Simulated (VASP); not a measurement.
# S (I4/mmm) in VASP: single point with PBE

Aim: the single point of S with PBE.

Program: VASP 6.6.1. These are calculated values, not measurements. Logs are shortened: lines on timing, memory, paths and dates and some standing lists are left out, and cuts for length are marked.

## Step 1: The cell of the first run

The structure is tetragonal, space group I4/mmm (No. 139). Conventional cell: a = 3.359 Å, b = 3.359 Å, c = 5.110 Å, α = 90.00°, β = 90.00°, γ = 90.00°. S (site symmetry 4/mmm) has 12 S at 3.36 to 3.49 Å within 4.4 Å.

## Step 2: Single point, PBE

INCAR

```
ALGO = Normal
EDIFF = 1E-6
ENCUT = 500
GGA = PE
GGA_COMPAT = False
ISIF = 2
ISMEAR = 0
LASPH = True
LCHARG = False
LREAL = False
LWAVE = False
NBANDS = 9
NELM = 120
PREC = Accurate
SIGMA = 0.1
```

KPOINTS

```
k-points
0
Gamma
  8 8 8
```

POSCAR

```
S
1.0
   -1.6793609656      1.6793609656      2.5549027216
    1.6793609656     -1.6793609656      2.5549027216
    1.6793609656      1.6793609656     -2.5549027216
S
1
Direct
    0.0000000000      0.0000000000      0.0000000000
```

Potentials or basis: VASP PAW PBE potentials, release 64 (S).

The run is started by

```bash
cat potpaw_PBE.64/S/POTCAR > POTCAR
mpirun -np 1 vasp_std > vasp.out
```

OUTCAR:

```text
EDIFF = 1E-6
   ENCUT = 500
   GGA = PE
   ISIF = 2
   ISMEAR = 0
   LASPH = True
   LREAL = False
   NELM = 120
   PREC = Accurate

 ion  position               nearest neighbor table
   1  0.000  0.000  0.000-

  LATTYP: Found a body centered tetragonal cell.
 ALAT       =     3.3587219312
 C/A-ratio  =     1.5213541186

  Lattice vectors:

 A1 = (  -1.6793609656,   1.6793609656,   2.5549027216)
 A2 = (   1.6793609656,  -1.6793609656,   2.5549027216)
 A3 = (   1.6793609656,   1.6793609656,  -2.5549027216)

Analysis of symmetry for initial positions (statically):
=====================================================================
 Subroutine PRICEL returns:
 Original cell was already a primitive cell.

 Routine SETGRP: Setting up the symmetry group for a
 body centered tetragonal supercell.

 Subroutine GETGRP returns: Found 16 space group operations
 (whereof 16 operations were pure point group operations)
 out of a pool of 16 trial point group operations.

The static configuration has the point symmetry D_4h.

Analysis of symmetry for dynamics (positions and initial velocities):
=====================================================================
 Subroutine PRICEL returns:
 Original cell was already a primitive cell.

 Routine SETGRP: Setting up the symmetry group for a
 body centered tetragonal supercell.

 Subroutine GETGRP returns: Found 16 space group operations
 (whereof 16 operations were pure point group operations)
 out of a pool of 16 trial point group operations.

The dynamic configuration has the point symmetry D_4h.

 Subroutine INISYM returns: Found 16 space group operations
 (whereof 16 operations are pure point group operations),
 and found     1 'primitive' translations

----------------------------------------------------------------------------------------

                                     Primitive cell

  volume of cell :      28.8219

  direct lattice vectors                    reciprocal lattice vectors
    -1.679360966  1.679360966  2.554902722     0.000000000  0.297732298  0.195702167
     1.679360966 -1.679360966  2.554902722     0.297732298  0.000000000  0.195702167
     1.679360966  1.679360966 -2.554902722     0.297732298  0.297732298  0.000000000

  length of vectors
     3.488270979  3.488270979  3.488270979     0.356291818  0.356291818  0.421057054

  position of ions in fractional coordinates (direct lattice)
     0.000000000  0.000000000  0.000000000

  ion indices of the primitive-cell ions
   primitive index   ion index
                 1           1

----------------------------------------------------------------------------------------

 KPOINTS: k-points

Automatic generation of k-mesh.
 Grid dimensions read from file:
 generate k-points for:    8    8    8

 Generating k-lattice:

  Cartesian coordinates                     Fractional coordinates (reciprocal lattice)
     0.000000000  0.037216537  0.024462771     0.125000000  0.000000000  0.000000000
     0.037216537  0.000000000  0.024462771     0.000000000  0.125000000  0.000000000
     0.037216537  0.037216537  0.000000000     0.000000000  0.000000000  0.125000000

  Length of vectors
     0.044536477  0.044536477  0.052632132

  Shift w.r.t. Gamma in fractional coordinates (k-lattice)
     0.000000000  0.000000000  0.000000000

 Subroutine IBZKPT returns following result:
 ===========================================

 Found     59 irreducible k-points:

 Following reciprocal coordinates:
            Coordinates               Weight
  0.000000  0.000000  0.000000      1.000000
  0.125000  0.000000 -0.000000      8.000000
  0.250000  0.000000 -0.000000      8.000000
  0.375000  0.000000 -0.000000      8.000000
  0.500000  0.000000 -0.000000      4.000000
  0.125000  0.125000 -0.000000      8.000000
[... 16 lines left out ...]
  0.250000  0.125000  0.125000     16.000000
  0.375000  0.125000  0.125000      8.000000
 [... further k-points ...]
   k-points           NKPTS =     59   k-points in BZ     NKDIM =     59   number of bands    NBANDS=      9
   number of dos      NEDOS =    301   number of ions     NIONS =      1
   total plane-waves  NPLWV =  21952
   dimension x,y,z NGX =    28 NGY =   28 NGZ =   28
   dimension x,y,z NGXF=    56 NGYF=   56 NGZF=   56
   ions per type =               1
   NGX,Y,Z   is equivalent  to a cutoff of  13.34, 13.34, 13.34 a.u.
   NGXF,Y,Z  is equivalent  to a cutoff of  26.69, 26.69, 26.69 a.u.
 SYSTEM =  unknown system
   PREC   = accura    normal or accurate (medium, high low for compatibility)
   ISTART =      0    job   : 0-new  1-cont  2-samecut
   ICHARG =      2    charge: 1-file 2-atom 10-const
   ISPIN  =      1    spin polarized calculation?
   LNONCOLLINEAR =      F non collinear calculations
   LSORBIT =      F    spin-orbit coupling
   LASPH  =      T    aspherical Exc in radial PAW
   ENCUT  =  500.0 eV  36.75 Ry    6.06 a.u.   6.36  6.36  6.36*2*pi/ulx,y,z
   NELM   =    120;   NELMIN=  2; NELMDL= -5     # of ELM steps
   EDIFF  = 0.1E-05   stopping-criterion for ELM
   LREAL  =      F    real-space projection
   EDIFFG = 0.1E-04   stopping-criterion for IOM
   NSW    =      0    number of steps for IOM
   IBRION =     -1    ionic relax: 0-MD 1-quasi-New 2-CG
   NFREE  =      0    steps in history (QN), initial steepest desc. (CG)
   ISIF   =      2    stress and relaxation
   ISYM   =      2    0-nonsym 1-usesym 2-fastsym
   POTIM  = 0.5000    time-step for ionic-motion
   TEBEG  =    0.0;   TEEND  =   0.0 temperature during run
   PSTRESS=    0.0 pullay stress
   NELECT =       6.0000    total number of electrons
   NUPDOWN=      -1.0000    fix difference up-down
   EMIN   =  10.00;   EMAX   =-10.00  energy-range for DOS
   EFERMI =   0.00;   METHOD = LEGACY
   ISMEAR =     0;   SIGMA  =   0.10  broadening in eV -4-tet -1-fermi 0-gaus
   EFERMI_NEDOS =   21; number of points for ismear=-14 and -15
   IALGO  =     38    algorithm
   IMIX   =      4    mixing-type and parameters
     AMIX     =   0.40;   BMIX     =  1.00
     AMIX_MAG =   1.60;   BMIX_MAG =  1.00
  volume/ion in A,a.u.               =      28.82       194.50
  Fermi-wavevector in a.u.,A,eV,Ry     =   0.970252  1.833510 12.808367  0.941388
  Thomas-Fermi vector in A             =   2.100371
   LORBIT       =      0    0 simple, 1 ext, 2 COOP (PROOUT), +10 PAW based schemes
   GGA     = PE    functional components
   LHFCALC =     F    Hartree Fock is set to
   AEXX    =    0.0000 exact exchange contribution
   IVDW    =     0    specifies the selected vdW correction
   LEPSILON=     F    determine dielectric tensor
   LRPA    =     F    only Hartree local field effects (RPA)
 non-spin polarized calculation
 Gauss-broadening in eV      SIGMA  =   0.10
  energy-cutoff  :      500.00
  volume of cell :       28.82
 maximum number of plane-waves:       752
 NGX is ok and might be reduce to    28

 number of electron       5.9999999 magnetization

 Free energy of the ion-electron system (eV)
  ---------------------------------------------------
  ext. energy  EPLUGINS =         0.00000000
  ---------------------------------------------------
  free energy    TOTEN  =        -1.98862263 eV

  energy without entropy =       -1.97706357  energy(sigma->0) =       -1.98284310

 E-fermi :   0.6750     XC(G=0):  -8.4467

 val. band max:        0.6672928001   @ k =  -0.3750   0.5000   0.3750
 cond. band min:       0.6754360692   @ k =  -0.3750   0.2500   0.0000
 fundamental gap:      0.0081432691
 Fermi energy:         0.6749748325

 k-point     1 :       0.0000    0.0000    0.0000
  band No.  band energies     occupation
      1     -11.7975      2.00000
      2       1.7270      0.00000
      3       1.7956      0.00000
      4       1.7956      0.00000
      5       8.7357      0.00000
      6      12.0498      0.00000
      7      12.7237      0.00000
      8      12.7237      0.00000
      9      14.8592      0.00000

 k-point     2 :       0.1250    0.0000   -0.0000
  band No.  band energies     occupation
      1     -11.6444      2.00000
      2       0.9641      0.00004
      3       1.6361      0.00000
      4       1.7454      0.00000
      5       9.3937      0.00000
      6      11.9766      0.00000
      7      12.5239      0.00000
      8      13.0091      0.00000
      9      14.5836      0.00000

 k-point     3 :       0.2500    0.0000   -0.0000
  band No.  band energies     occupation
      1     -11.2352      2.00000
      2      -0.6410      2.00000
      3       1.3872      0.00000
      4       1.6325      0.00000
      5       9.6697      0.00000
      6      12.2576      0.00000
      7      12.6381      0.00000
      8      13.2162      0.00000
      9      15.2234      0.00000

 k-point     4 :       0.3750    0.0000   -0.0000
  band No.  band energies     occupation
      1     -10.7490      2.00000
      2      -2.0450      2.00000
      3       1.1628      0.00000
      4       1.5300      0.00000
      5       9.1651      0.00000
      6      11.8266      0.00000
      7      12.7192      0.00000
      8      14.1076      0.00000
      9      16.8699      0.00000
[... 205 lines left out ...]
 k-point    22 :       0.1250    0.1250    0.1250
  band No.  band energies     occupation
      1     -10.8835      2.00000
      2      -0.8308      2.00000
      3       0.4148      1.99977
      4       1.1927      0.00000
      5      10.5607      0.00000
      6      10.6206      0.00000
      7      11.9726      0.00000
      8      14.5037      0.00000
      9      14.6272      0.00000

 k-point    23 :       0.2500    0.1250    0.1250
  band No.  band energies     occupation
      1     -10.4610      2.00000
      2      -1.6938      2.00000
      3       0.0139      2.00000
      4       0.9235      0.00044
      5      10.1222      0.00000
      6      10.6413      0.00000
      7      12.1547      0.00000
      8      14.1485      0.00000
      9      16.5988      0.00000

 k-point    24 :       0.3750    0.1250    0.1250
  band No.  band energies     occupation
      1     -10.2625      2.00000
      2      -2.1092      2.00000
      3      -0.0489      2.00000
      4       0.7644      0.20594
      5      10.0688      0.00000
      6      10.2128      0.00000
      7      13.2980      0.00000
      8      13.6604      0.00000
      9      17.2634      0.00000

 [... further k-points ...]

------------------------ aborting loop because EDIFF is reached ----------------------------------------

  FORCE on cell =-STRESS in cart. coord.  units (eV):
  Direction    XX          YY          ZZ          XY          YZ          ZX
  --------------------------------------------------------------------------------------
  -------------------------------------------------------------------------------------
  Total       -2.3391634     -2.3391634     -1.7177947      0.0000000      0.0000000      0.0000000
  in kB     -130.0315328   -130.0315328    -95.4903244      0.0000000      0.0000000      0.0000000
  external PRESSURE =    -118.5177966 kB  Pullay stress =       0.0000000 kB

 VOLUME and BASIS-vectors are now :
 -----------------------------------------------------------------------------
  energy-cutoff  :      500.00
  volume of cell :       28.82
      direct lattice vectors                 reciprocal lattice vectors
    -1.679360966  1.679360966  2.554902722     0.000000000  0.297732298  0.195702167
     1.679360966 -1.679360966  2.554902722     0.297732298  0.000000000  0.195702167
     1.679360966  1.679360966 -2.554902722     0.297732298  0.297732298  0.000000000

 POSITION                                       TOTAL-FORCE (eV/Angst)
 -----------------------------------------------------------------------------------
      0.00000      0.00000      0.00000        -0.000000      0.000000     -0.000000
 -----------------------------------------------------------------------------------
    total drift:                               -0.000000      0.000000      0.000000

  FREE ENERGIE OF THE ION-ELECTRON SYSTEM (eV)
  ---------------------------------------------------
  free  energy   TOTEN  =        -1.9886226277 eV

  energy  without entropy=       -1.9770635710  energy(sigma->0) =       -1.98284310
```

It took 24 s on 1 thread of Intel Xeon 8259CL, shared host; peak memory 0.15 GiB.

Results:

```yaml
Free_energy: -1.9886 eV
Pressure: -11.9 GPa
Band_gap_on_the_k_mesh: zero (bands 3 and 4 overlap by 2.00 eV)
```

Caveat: the cell stands under tension.
